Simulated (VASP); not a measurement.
# Si13O24 (a cell with a defect) in VASP: notebook, part 2 of 2

VASP 6.6.1. Earlier steps stand in the parts before.

## Step 3: Single point, PBE

INCAR

```
SYSTEM = Si13O24
ALGO = Normal ; EDIFF = 1E-6
ENCUT = 520 ; GGA = PE
GGA_COMPAT = .FALSE. ; ISIF = 2
ISMEAR = -1 ; LASPH = .TRUE.
LCHARG = .TRUE. ; LELF = .TRUE.
LREAL = Auto ; LVHAR = .TRUE.
LWAVE = .FALSE. ; NBANDS = 122
NELM = 120 ; PREC = Accurate
SIGMA = 0.05
```

KPOINTS

```
k-points
0
G
  2 2 1
  0 0 0
```

POSCAR

```
Si13O24
1.0
   -2.4550000000      4.2521850000      5.4000000000
    4.9100000000      0.0000000000      5.4000000000
    4.9100000000      8.5043690000      0.0000000000
Si O
13 24
Direct
    0.0934219795      0.5745411687      0.9545276622
    0.3729087570      0.9403686504      0.0320902088
    0.0026356985      0.0035061533      0.2691501888
    0.1317208478      0.5633628559      0.4462364682
    0.3967206913      0.9467893087      0.5348136031
   -0.0062976080      0.0081292747      0.7616107197
    0.6071083493      0.0223525766      0.1985311296
    0.9184369425      0.4237584279      0.3038795953
    0.5204006695      0.5137117379      0.5312028534
    0.5983291029      0.0800338600      0.7015891436
    0.8846115288      0.4450766193      0.7779788396
    0.4871504655      0.5336237938     -0.0075241211
    0.6337944940      0.4426734690      0.1797608452
    0.3191759275      0.4542498133      0.9622680894
    0.1699940864      0.0757594322      0.1167520713
    0.9363069386      0.5313091725      0.1228363539
    0.5926570723      0.2573616314      0.1036654791
    0.9320410897      0.1821718732      0.3537558000
    0.5634086650      0.9037422610      0.1020182833
    0.3564131445      0.4735898185      0.4716369167
    0.1718260613      0.0551270869      0.6112908318
    0.9591918043      0.5272998624      0.5994227200
    0.5876548976      0.3176338062      0.6571378381
    0.9080757946      0.2034503165      0.8272975605
    0.5614064324      1.0135017157      0.5732251257
    0.8289526782      0.9496265811      0.2288177825
    0.7242493068      0.5560721746      0.4025196886
    0.4341606485      0.0093965737      0.3546768259
    0.1050790544      0.8027720567      0.3768800978
    0.4176955953      0.7063803307      0.6000318254
    0.1148313121      0.4512503545      0.3345909634
    0.8200353541      0.9579270533      0.7204839028
    0.6529567985      0.5630093127      0.8278214287
    0.4253736942      0.0423674169      0.8545925463
    0.0674228523      0.8146636292      0.8879836422
    0.3228194686      0.7329384943      0.0504105475
    0.0276216621      0.4845011157      0.8544172510
```

Potentials or basis: VASP PAW PBE potentials, release 64 (Si, O).

Run with:

```bash
$ cat potpaw_PBE.64/Si/POTCAR potpaw_PBE.64/O/POTCAR > POTCAR
$ mpirun -np 1 vasp_std > vasp.out
```

Run time: 12 min. Hardware: 1 thread of Oxide Virtual Turin-like, shared host; peak memory 0.52 GiB.

It converged, with:

* Free energy: -283.6114 eV
* Pressure: 5.3 GPa
* Largest force: 0.703 eV/Å
* Band gap on the k mesh: 1.78 eV

Forces in eV/Å, atoms in the order of the input:
```
Si  -0.028  0.020 -0.032
Si   0.094 -0.084  0.156
Si   0.046  0.097 -0.048
Si   0.026  0.006  0.019
Si   0.018  0.083 -0.005
Si   0.022  0.008 -0.134
Si  -0.064  0.025  0.061
Si  -0.024 -0.105 -0.100
Si   0.002  0.002  0.065
Si   0.004 -0.067  0.061
Si  -0.032  0.045 -0.006
Si   0.149 -0.055  0.101
Si  -0.432  0.156 -0.532
O   -0.011  0.010 -0.050
O    0.002 -0.034  0.073
O   -0.079  0.060 -0.015
O    0.106  0.228  0.145
O    0.028  0.128  0.071
O    0.090 -0.037  0.077
O   -0.047 -0.081  0.014
O   -0.042 -0.004  0.091
O   -0.062  0.009 -0.037
O   -0.067 -0.034  0.011
O    0.088 -0.026 -0.033
O    0.014 -0.017 -0.057
O    0.017  0.038 -0.041
O   -0.026 -0.118  0.005
O    0.022 -0.015 -0.010
O   -0.028  0.031  0.021
O    0.021 -0.041  0.008
O    0.001 -0.049 -0.002
O   -0.009  0.011  0.022
O    0.102  0.012  0.028
O    0.113  0.027  0.093
O   -0.024 -0.047 -0.024
O    0.042 -0.196  0.008
O   -0.032  0.016 -0.005
```

Stress tensor (GPa, compression positive):
```
 4.85 -0.72  0.22
-0.72  6.72 -1.22
 0.22 -1.22  4.28
```

Levels at points of the mesh, in eV from the valence-band top:
| k point | band 94 | band 95 | band 96 | band 97 | band 98 | band 99 | band 100 | band 101 | band 102 | band 103 |
| --- | --- | --- | --- | --- | --- | --- | --- | --- | --- | --- |
| (0.00, 0.00, 0.00) | -3.32 | -3.28 | -3.15 | -2.42 | 0.00 | 1.82 | 2.94 | 3.59 | 4.65 | 4.88 |
| (0.50, 0.00, 0.00) | -3.22 | -3.20 | -3.12 | -2.31 | -0.04 | 1.78 | 3.41 | 4.26 | 4.32 | 4.75 |
| (0.00, 0.50, 0.00) | -3.19 | -3.14 | -3.07 | -2.29 | -0.01 | 1.83 | 2.92 | 4.31 | 4.46 | 4.73 |
| (0.50, 0.50, 0.00) | -3.23 | -3.16 | -3.09 | -2.23 | -0.01 | 1.83 | 3.03 | 4.55 | 4.75 | 5.01 |

Caveat: the k points lie up to 0.70 Å⁻¹ apart.

## Step 4: Single point, PBE

INCAR

```
  PREC = Accurate
  ENCUT = 520
  EDIFF = 1E-6
  ISMEAR = -1
  SIGMA = 0.05
  LREAL = Auto
  LASPH = T
  NELM = 120
  ALGO = Normal
  ISIF = 2
  LWAVE = F
  LCHARG = F
  GGA = PE
  NBANDS = 122
  GGA_COMPAT = F
```

KPOINTS

```
regular mesh
0
Gamma
  2 2 1
```

POSCAR

```
Si13O24
1.0
   -2.4550000000      4.2521850000      5.4000000000
    4.9100000000      0.0000000000      5.4000000000
    4.9100000000      8.5043690000      0.0000000000
Si O
13 24
Direct
    0.0878696925      0.5684927149      0.9531288931
    0.3804449599      0.9622754104      0.0303729351
    0.0093104486      0.0017976996      0.2765347141
    0.1251953995      0.5659029338      0.4490108555
    0.3955045022      0.9413895719      0.5399704185
   -0.0109217283      0.0042898765      0.7624337807
    0.6256946796     -0.0060700499      0.2069754345
    0.9147704460      0.4285038133      0.2979335482
    0.5194283120      0.5156127991      0.5226842489
    0.6006165628      0.0898791779      0.7015132176
    0.8821333806      0.4428649528      0.7775868699
    0.4724997959      0.5594076115     -0.0112373469
    0.5988745934      0.3952711474      0.1911296931
    0.3152763469      0.4616493939      0.9644301237
    0.1750211252      0.0816033193      0.1252815814
    0.9312115691      0.5174726901      0.1185817706
    0.6203423510      0.2202835749      0.1024684560
    0.9268348088      0.1866794505      0.3570133103
    0.5681574353      0.8860673795      0.1102131711
    0.3460230379      0.4647230732      0.4803212359
    0.1691630720      0.0497298909      0.6126838243
    0.9460291334      0.5273053110      0.5975328810
    0.6141176754      0.3212701024      0.6368862913
    0.9015419664      0.2023193299      0.8254111238
    0.5494787343      1.0090720064      0.5878553445
    0.8451814201      0.9247343206      0.2420264505
    0.7095773589      0.5673561596      0.3818506462
    0.4446617060      0.0022421829      0.3588860224
    0.1161566017      0.8042880279      0.3852393564
    0.4195711350      0.7004881242      0.6003377691
    0.1056819000      0.4667569889      0.3295540222
    0.8185976140      0.9534120157      0.7190091946
    0.6565318868      0.5702725577      0.8345866647
    0.4352675398      0.0905959787      0.8593551028
    0.0556634200      0.8098450985      0.8904485260
    0.3271613361      0.7720429231      0.0192707388
    0.0390331262      0.4759092812      0.8455270375
```

Run with:

```bash
$ cat potpaw_PBE.64/Si/POTCAR potpaw_PBE.64/O/POTCAR > POTCAR
$ mpirun -np 1 vasp_std > vasp.out
```

It took 11 min on 1 thread of Oxide Virtual Turin-like, shared host; peak memory 0.52 GiB.

It converged, with:

```
Free energy            : -284.2012 eV
Pressure               : 6.0 GPa
Largest force          : 0.151 eV/Å
Band gap on the k mesh : 1.85 eV
```

Forces in eV/Å, atoms in the order of the input:
```
Si   0.000 -0.033 -0.039
Si   0.031 -0.018  0.044
Si   0.024  0.037  0.003
Si   0.001  0.018  0.018
Si  -0.007 -0.012  0.005
Si   0.013  0.021  0.010
Si  -0.074  0.030 -0.031
Si   0.018 -0.022  0.005
Si   0.000 -0.003 -0.014
Si   0.002 -0.006  0.012
Si   0.011 -0.020  0.006
Si  -0.005  0.039 -0.019
Si   0.021 -0.034 -0.095
O    0.010  0.018  0.008
O    0.013  0.032  0.016
O   -0.043 -0.022 -0.032
O   -0.090  0.014 -0.014
O    0.026 -0.001 -0.005
O   -0.009  0.032 -0.029
O    0.016  0.012 -0.024
O    0.003  0.003 -0.023
O   -0.015 -0.018 -0.032
O   -0.062 -0.030  0.056
O   -0.005 -0.018 -0.015
O    0.052  0.033 -0.049
O   -0.020  0.059 -0.013
O   -0.003 -0.075 -0.003
O   -0.009  0.040  0.019
O   -0.004  0.039  0.021
O   -0.001 -0.005  0.009
O    0.025 -0.043  0.012
O   -0.012 -0.002 -0.016
O    0.031  0.022  0.020
O    0.077  0.029  0.127
O    0.000 -0.010 -0.046
O    0.021 -0.092  0.094
O   -0.036 -0.013  0.014
```

Stress tensor (GPa, compression positive):
```
 5.44 -1.22  1.05
-1.22  7.09 -1.51
 1.05 -1.51  5.56
```

Levels at points of the mesh, in eV from the valence-band top:
```tsv
k point	band 95	band 96	band 97	band 98	band 99	band 100	band 101	band 102
(0.00, 0.00, 0.00)	-3.09	-2.94	-2.56	0.00	1.91	3.02	4.00	4.75
(0.50, 0.00, 0.00)	-3.03	-2.97	-2.49	-0.02	1.85	3.73	4.39	4.53
(0.00, 0.50, 0.00)	-3.03	-2.93	-2.50	-0.03	1.95	3.30	4.43	4.59
(0.50, 0.50, 0.00)	-3.04	-2.94	-2.51	-0.02	1.91	3.56	4.72	4.91
```

Caveat: the k points lie up to 0.70 Å⁻¹ apart.

## Step 5: Overview

| cell | gap on the mesh (eV) | pressure (GPa) | largest force (eV/Å) |
| --- | --- | --- | --- |
| as given, atomic positions A | 1.74 | 4.4 | 0.41 |
| as given, atomic positions B | 1.78 | 5.3 | 0.70 |
| as given, atomic positions C | 1.85 | 6.0 | 0.15 |

Alike in all rows: task single point; level PBE; potentials or basis VASP PAW PBE potentials, release 64 (Si, O); no spin polarisation; k mesh 2 × 2 × 1; cutoff (eV) 520; smearing fermi-dirac 0.05 eV.

Caveats: all runs use coarse meshes.

Total energies depend on the potentials used, so only differences within one code and one set of settings carry meaning.
